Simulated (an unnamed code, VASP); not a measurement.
**LiSe in VASP and in the unnamed code**

The input INCAR:

```
SYSTEM = LiSe
ALGO = Normal
EDIFF = 1E-7
EDIFFG = -0.04
ENCUT = 600
GGA = PE
IBRION = 2
ISIF = 3
ISMEAR = 0
LASPH = .TRUE.
LCHARG = .FALSE.
LREAL = .FALSE.
LWAVE = .FALSE.
NELM = 100
NSW = 90
PREC = Accurate
SIGMA = 0.1
```

File KPOINTS:

```
k-points
0
G
  4 4 4
  0 0 0
```

Contents of POSCAR:

```
LiSe
1.0
    4.1146370000      0.0000000000      0.0000000000
    0.0000000000      6.3302107700      0.0000000000
    0.0000000000      0.0000000000      6.3302107700
Li Se
2 2
Direct
    0.0000000000      0.7500000000      0.0000000000
    0.5000000000      0.2500000000      0.5000000000
    0.0000000000      0.4450000000      0.3050000000
    0.5000000000      0.5550000000      0.8050000000
```

Input for the unnamed code:

```yaml
crystal:
  lattice:
    - [4.114637, 0.0, 0.0]
    - [0.0, 6.33021077, 0.0]
    - [0.0, 0.0, 6.33021077]
  atoms:
    - { symbol: Li, position: [0.0, 0.75, 0.0] }
    - { symbol: Li, position: [0.5, 0.25, 0.5] }
    - { symbol: Se, position: [0.0, 0.445, 0.305] }
    - { symbol: Se, position: [0.5, 0.555, 0.805] }
basis:
  ecutwfc: 420
kpoints:
  mp_grid: { grid: [4, 4, 4] }
hamiltonian:
  xc: pbe
scf:
  occupations: { method: gaussian, width: 0.1 }
  lower_state_search: "off"
output:
  forces: true
  stress: true
  eigenvalues: true
relax:
  adjacent_minimum: "off"
  f_tol: 0.04
  max_steps: 70
  cell: { stress_tol: 0.4 }
```

Change from the starting cell: ordered vacancies on the anion sites of rutile (Pmn2_1, No. 31).

Alike in both runs: task relaxation of cell and atoms; functional PBE; k mesh 4 × 4 × 4; occupations gaussian, width 0.1 eV; no spin polarisation.

|  | VASP | unnamed code |
| --- | --- | --- |
| version | VASP 6.6.1 | unnamed code |
| potentials or method | VASP PAW PBE potentials, release 64 (Li_sv, Se), cutoff 600 eV | scalar-relativistic, plane waves, PAW |
| valence electrons in the cell | 18 | 38 |

The unnamed code gave:

```
gap on the k mesh at the Fermi level, each at its own relaxed structure (eV) : none
relaxed volume (Å³/atom)                                                     : 17.83
relaxed cell length with the largest relative difference (Å)                 : 4.325
```

Q: Estimate VASP's values.

A: gap on the k mesh at the Fermi level, each at its own relaxed structure (eV): none; relaxed volume (Å³/atom): 17.89; relaxed cell length with the largest relative difference (Å): 3.881.

A gap of «none» marks a metal or a gap that the smearing closes. One of these differences is far larger than is usual between the two programs; its cause wasn't traced. VASP's potentials hold 18 valence electrons a cell and the unnamed code's 38, so a difference there can come from the potentials and not from the codes.

The k mesh is coarse, so the values compare programs but aren't converged. Noted on VASP's run: the cutoff is short for stress, so the pressure is rough; the volume moved by over 15 %.

How long it took:

- unnamed code: 250 s of wall time on 1 thread of an Intel Xeon Platinum 8375C (Ice Lake), started by `dft run input.yaml --threads 1 --pin off --max-ram 2048MiB --backend cpu --events-out ev --progress --plain --runs-dir out`.

Each time is that of a single run on a host shared with other jobs, which can slow it. The unnamed code's time covers its whole relaxation, of 20 steps. The unnamed code was a development build.
